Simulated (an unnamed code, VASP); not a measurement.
**NaF in VASP and in the unnamed code**

```xyz
4
Lattice="3.8816 0.0000 0.0000 -1.9408 3.3616 0.0000 0.0000 0.0000 4.5454" Properties=species:S:1:pos:R:3 pbc="T T T"
Na    0.0000    2.2410    1.1364
Na    1.9408    1.1205    3.4091
F     1.9408    1.1205    1.1364
F     0.0000    2.2410    3.4091
```

Change from the starting cell: epitaxial_xy strain +0.3%.

Alike in both runs: task single point; functional PBE; k mesh 12 × 12 × 6; occupations fermi-dirac, width 0.02 eV; no spin polarisation.

```csv
,VASP,unnamed code
version,VASP 6.6.1,unnamed code
potentials or method,"VASP PAW PBE potentials, release 64 (Na_pv, F)","plane waves, PAW"
plane-wave cutoff (eV),520,420
valence electrons in the cell,28,32
```

```csv
,VASP,unnamed code,unnamed code less VASP
gap on the k mesh at the Fermi level (eV),5.66,5.68,+0.016
pressure (GPa),2.2,2.3,+0.05
"traceless stress, the component that is largest in VASP (GPa)",0.67,0.66,-0.012
```

VASP's potentials hold 28 valence electrons a cell and the unnamed code's 32, so a difference there can come from the potentials and not from the codes.

Cost of the runs:

- unnamed code: 5.4 s of wall time on 4 threads (processor not recorded), started by `dft run input.yaml --threads 4 --pin off --max-ram 3686MiB --backend cpu --events-out ev --progress --plain --runs-dir out`.

Each time is that of a single run on a host shared with other jobs, which can slow it. A run may also have computed things that aren't shown. The unnamed code was a development build. These times show the scale of the cost.
